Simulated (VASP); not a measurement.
# AlGa3Sb4 (P1) in VASP: relaxation of cell and atoms with PBE

Aim: the relaxation of cell and atoms of AlGa3Sb4 with PBE.

Program: VASP 6.6.1. These are calculated values, not measurements. Logs are shortened: lines on timing, memory, paths and dates and some standing lists are left out, and cuts for length are marked.

### 1 The cell of the first run

The typed cell holds 8 atoms: a = 4.427 Å, b = 4.415 Å, c = 12.477 Å, α = 89.20°, β = 88.82°, γ = 89.99°.

### 2 Relaxation of cell and atoms, PBE

The input, INCAR:

```
SYSTEM = AlGa3Sb4
PREC = Accurate
ENCUT = 500
EDIFF = 1E-7
ISMEAR = 0
SIGMA = 0.2
LREAL = .FALSE.
LASPH = .TRUE.
NELM = 120
ALGO = Normal
ISIF = 3
LWAVE = .FALSE.
LCHARG = .FALSE.
GGA = PE
IBRION = 2
NSW = 80
EDIFFG = -0.025
GGA_COMPAT = .FALSE.
NELMIN = 4
```

The input, KPOINTS:

```
regular mesh
0
G
  6 6 2
  0 0 0
```

The input, POSCAR:

```
AlGa3Sb4
1.0
    4.4266310409      0.0003314386      0.0454950671
    0.0003314386      4.4151291154      0.0307738129
    0.1284844240      0.0869095458     12.4759842427
Al Ga Sb
1 3 4
Direct
    0.0469196931      0.0047161367      0.4990244011
   -0.0094762758     -0.0044228523     -0.0041368356
    0.4893675179      0.4854425567      0.2511736447
    0.4951132301      0.5354296599      0.7584262679
    0.4935110752      0.0173579814      0.1217692304
   -0.0460884136      0.4708249440      0.3712277715
    0.5639452491      0.0394775971      0.6275501909
   -0.0332920760      0.4511739767      0.8749653292
```

Potentials or basis: VASP PAW PBE potentials, release 64 (Al, Ga_d, Sb).

On the command line:

```sh
$ cat potpaw_PBE.64/Al/POTCAR potpaw_PBE.64/Ga_d/POTCAR potpaw_PBE.64/Sb/POTCAR > POTCAR
$ mpirun -np 1 vasp_std > vasp.out
```

OUTCAR:

```text
SYSTEM = AlGa3Sb4
   PREC = Accurate
   ENCUT = 500
   EDIFF = 1E-7
   ISMEAR = 0
   LREAL = .FALSE.
   LASPH = .TRUE.
   NELM = 120
   ISIF = 3
   GGA = PE
   IBRION = 2
   NSW = 80
   EDIFFG = -0.025
   NELMIN = 4

 ion  position               nearest neighbor table
   1  0.047  0.005  0.499-   6 2.62   7 2.65   7 2.83   6 2.90
   2  0.991  0.996  0.996-   8 2.50   5 2.68   5 2.75   8 2.86
   3  0.489  0.485  0.251-   6 2.57   5 2.64   6 2.78   5 2.83
   4  0.495  0.535  0.758-   8 2.59   8 2.75   7 2.76   7 2.76
   5  0.494  0.017  0.122-   3 2.64   2 2.68   2 2.75   3 2.83
   6  0.954  0.471  0.371-   3 2.57   1 2.62   3 2.78   1 2.90
   7  0.564  0.039  0.628-   1 2.65   4 2.76   4 2.76   1 2.83
   8  0.967  0.451  0.875-   2 2.50   4 2.59   4 2.75   2 2.86

  LATTYP: Found a triclinic cell.
 ALAT       =    12.4769485188
 B/A-ratio  =     0.3548034866
 C/A-ratio  =     0.3538714909
 COS(alpha) =     0.0002215611
 COS(beta)  =     0.0139355871
 COS(gamma) =     0.0205739676

  Lattice vectors:

 A1 = (   0.1284844240,   0.0869095458,  12.4759842427)
 A2 = (   4.4266310409,   0.0003314386,   0.0454950671)
 A3 = (   0.0003314386,   4.4151291154,   0.0307738129)

Analysis of symmetry for initial positions (statically):
=====================================================================
 Subroutine PRICEL returns:
 Original cell was already a primitive cell.

 Routine SETGRP: Setting up the symmetry group for a
 triclinic supercell.

 Subroutine GETGRP returns: Found  1 space group operations
 (whereof  1 operations were pure point group operations)
 out of a pool of  2 trial point group operations.

The static configuration has the point symmetry C_1 .

Analysis of symmetry for dynamics (positions and initial velocities):
=====================================================================
 Subroutine PRICEL returns:
 Original cell was already a primitive cell.

 Routine SETGRP: Setting up the symmetry group for a
 triclinic supercell.

 Subroutine GETGRP returns: Found  1 space group operations
 (whereof  1 operations were pure point group operations)
 out of a pool of  2 trial point group operations.

The dynamic configuration has the point symmetry C_1 .

 Subroutine INISYM returns: Found  1 space group operations
 (whereof  1 operations are pure point group operations),
 and found     1 'primitive' translations

[... 127 lines left out ...]
  volume/ion in A,a.u.               =      30.47       205.65
  Fermi-wavevector in a.u.,A,eV,Ry     =   1.037203  1.960030 14.637021  1.075791
  Thomas-Fermi vector in A             =   2.171630
   LORBIT       =      0    0 simple, 1 ext, 2 COOP (PROOUT), +10 PAW based schemes
   GGA     = PE    functional components
   LHFCALC =     F    Hartree Fock is set to
   AEXX    =    0.0000 exact exchange contribution
   IVDW    =     0    specifies the selected vdW correction
   LEPSILON=     F    determine dielectric tensor
   LRPA    =     F    only Hartree local field effects (RPA)
 conjugate gradient relaxation of ions
 non-spin polarized calculation
 Gauss-broadening in eV      SIGMA  =   0.20
  energy-cutoff  :      500.00
  volume of cell :      243.79
 maximum number of plane-waves:      6238
   NGX = 17   NGY = 17   NGZ = 45

--------------------------------------- Ionic step        1  -------------------------------------------

 number of electron      62.0000008 magnetization

 Free energy of the ion-electron system (eV)
  ---------------------------------------------------
  ext. energy  EPLUGINS =         0.00000000
  ---------------------------------------------------
  free energy    TOTEN  =       -29.59645305 eV

  energy without entropy =      -29.58949365  energy(sigma->0) =      -29.59297335

------------------------ aborting loop because EDIFF is reached ----------------------------------------

  FORCE on cell =-STRESS in cart. coord.  units (eV):
  Direction    XX          YY          ZZ          XY          YZ          ZX
  --------------------------------------------------------------------------------------
  -------------------------------------------------------------------------------------
  Total       -0.2530421     -0.3716396      0.2637780     -0.9449416     -2.3231437      0.1556591
  in kB       -1.6629488     -2.4423511      1.7335031     -6.2099920    -15.2672971      1.0229643
  external PRESSURE =      -0.7905989 kB  Pullay stress =       0.0000000 kB
[... 107 lines left out ...]
  FREE ENERGIE OF THE ION-ELECTRON SYSTEM (eV)
  ---------------------------------------------------
  free  energy   TOTEN  =       -30.1049503741 eV

  energy  without entropy=      -30.0976360863  energy(sigma->0) =      -30.10129323

[... ionic steps 4 to 17 ...]

--------------------------------------- Ionic step       18  -------------------------------------------

 number of electron      61.9999986 magnetization

------------------------ aborting loop because EDIFF is reached ----------------------------------------
[... 79 lines left out ...]
--------------------------------------- Ionic step       20  -------------------------------------------

 number of electron      61.9999988 magnetization

 Free energy of the ion-electron system (eV)
  ---------------------------------------------------
  ext. energy  EPLUGINS =         0.00000000
  ---------------------------------------------------
  free energy    TOTEN  =       -30.28345826 eV

  energy without entropy =      -30.27613870  energy(sigma->0) =      -30.27979848

 E-fermi :   4.4886     XC(G=0):  -8.7713

 val. band max:        4.4109535970   @ k =   0.0000   0.0000   0.0000
 cond. band min:       4.7085027828   @ k =   0.5000  -0.0000  -0.0000
 fundamental gap:      0.2975491857
 Fermi energy:         4.4885723888

 k-point     1 :       0.0000    0.0000    0.0000
  band No.  band energies     occupation
      1     -10.5253      2.00000
      2     -10.5166      2.00000
      3     -10.4970      2.00000
      4     -10.4928      2.00000
      5     -10.4927      2.00000
      6     -10.4890      2.00000
[... 949 lines left out ...]
     36       7.9557      0.00000
     37       8.1036      0.00000

 [... further k-points ...]

------------------------ aborting loop because EDIFF is reached ----------------------------------------

  FORCE on cell =-STRESS in cart. coord.  units (eV):
  Direction    XX          YY          ZZ          XY          YZ          ZX
  --------------------------------------------------------------------------------------
  -------------------------------------------------------------------------------------
  Total       -0.0061642      0.0039319      0.0009205     -0.0136355      0.0208071      0.0147969
  in kB       -0.0409775      0.0261382      0.0061190     -0.0906441      0.1383186      0.0983650
  external PRESSURE =      -0.0029067 kB  Pullay stress =       0.0000000 kB
[... 23 lines left out ...]
  FREE ENERGIE OF THE ION-ELECTRON SYSTEM (eV)
  ---------------------------------------------------
  free  energy   TOTEN  =       -30.2834582562 eV

  energy  without entropy=      -30.2761387037  energy(sigma->0) =      -30.27979848

 reached required accuracy - stopping structural energy minimisation
```

Wall time 54 min (1 thread of Intel Xeon Platinum 8375C at 2.90GHz (Ice Lake), shared host); peak memory 0.53 GiB.

Results:

| Quantity | Value |
| --- | --- |
| Free energy | -30.2835 eV |
| Relaxed volume | 30.13 Å³/atom |
| Relaxed cell | a = 4.407 Å, b = 4.407 Å, c = 12.407 Å, α = 90.01°, β = 90.02°, γ = 89.98° |
| Space group after relaxing (to 0.1 Å) | P-4m2 (No. 115) |
| Energy gained by relaxing | 85.9 meV/atom |
| Ionic steps | 20 |
| Pressure after relaxing | 0.0 GPa |
| Largest force after relaxing | 0.011 eV/Å |
| Band gap on the k mesh | 0.03 eV |

Forces on the atoms (eV/Å):
```
Al  -0.006  0.000 -0.002
Ga   0.007  0.008  0.005
Ga   0.001  0.007  0.001
Ga   0.000 -0.003  0.002
Sb   0.007  0.003 -0.004
Sb  -0.002 -0.004  0.000
Sb  -0.002 -0.007  0.004
Sb  -0.006 -0.003 -0.006
```

Step by step:
| step | energy change (eV) | largest force (eV/Å) | pressure (GPa) | volume (Å³) |
| --- | --- | --- | --- | --- |
| 1 | 0.0000 | 1.9909 | -0.08 | 243.79 |
| 2 | -0.4704 | 0.6480 | -0.55 | 243.21 |
| 3 | -0.5085 | 0.5647 | -0.47 | 242.94 |
| 4 | -0.5857 | 0.2985 | 0.14 | 239.42 |
| 5 | -0.5863 | 0.3199 | 0.22 | 239.09 |
| 6 | -0.6054 | 0.2542 | 0.01 | 240.20 |
| 7 | -0.6175 | 0.2286 | -0.30 | 242.00 |
| 8 | -0.6316 | 0.2283 | -0.09 | 240.94 |
| 9 | -0.6382 | 0.2896 | 0.18 | 239.65 |
| 10 | -0.6523 | 0.2249 | 0.16 | 239.88 |
| 11 | -0.6680 | 0.1826 | 0.11 | 240.41 |
| 12 | -0.6784 | 0.0940 | -0.11 | 241.64 |
| 13 | -0.6796 | 0.1039 | -0.21 | 242.25 |
| 14 | -0.6840 | 0.0887 | 0.03 | 240.88 |
| 15 | -0.6840 | 0.0879 | 0.03 | 240.90 |
| 16 | -0.6857 | 0.0418 | 0.03 | 240.84 |
| 17 | -0.6861 | 0.0523 | 0.04 | 240.80 |
| 18 | -0.6867 | 0.0359 | -0.05 | 241.28 |
| 19 | -0.6867 | 0.0305 | -0.03 | 241.17 |
| 20 | -0.6870 | 0.0114 | 0.00 | 241.01 |

Final structure:
```cif
data_structure
_symmetry_space_group_name_H-M 'P 1'
_symmetry_Int_Tables_number 1
_cell_length_a 4.4074
_cell_length_b 4.4074
_cell_length_c 12.4072
_cell_angle_alpha 90.010
_cell_angle_beta 90.016
_cell_angle_gamma 89.976
_cell_volume 241.01
loop_
_atom_site_label
_atom_site_type_symbol
_atom_site_fract_x
_atom_site_fract_y
_atom_site_fract_z
_atom_site_occupancy
Al1 Al 0.00119 0.00070 0.49999 1
Ga1 Ga 0.99798 0.99917 0.99999 1
Ga2 Ga 0.49981 0.49851 0.24951 1
Ga3 Ga 0.50086 0.50148 0.75047 1
Sb1 Sb 0.49820 0.99862 0.12481 1
Sb2 Sb 0.00009 0.50051 0.37469 1
Sb3 Sb 0.50116 0.00142 0.62526 1
Sb4 Sb 0.00072 0.49959 0.87527 1
```

Levels at points of the mesh, in eV from the valence-band top:
| k point | band 29 | band 30 | band 31 | band 32 | band 33 | band 34 |
| --- | --- | --- | --- | --- | --- | --- |
| (0.00, 0.00, 0.00) | -0.01 | -0.01 | 0.00 | 0.03 | 1.05 | 1.21 |
| (0.50, 0.00, 0.00) | -1.03 | -1.02 | -1.00 | 0.33 | 0.69 | 1.97 |
| (0.00, 0.50, 0.00) | -1.03 | -1.02 | -1.00 | 0.33 | 0.69 | 1.97 |
| (0.50, 0.50, 0.00) | -2.32 | -2.32 | -2.31 | 0.91 | 1.25 | 1.32 |
| (0.00, 0.00, 0.50) | -0.66 | -0.56 | -0.55 | 0.92 | 1.06 | 1.49 |
| (0.50, 0.00, 0.50) | -1.07 | -1.06 | -1.06 | 1.34 | 1.39 | 1.42 |
| (0.00, 0.50, 0.50) | -1.07 | -1.06 | -1.05 | 1.34 | 1.40 | 1.42 |
| (0.50, 0.50, 0.50) | -2.61 | -2.60 | -2.60 | 1.81 | 2.00 | 2.02 |

Caveat: the smearing spreads over this small gap; semilocal functionals underestimate gaps, and a narrow one can read as zero; spin-orbit coupling is left out, which moves the levels of the heavy elements.

The gap in the log of VASP goes by the Fermi energy; the results here count the filled bands.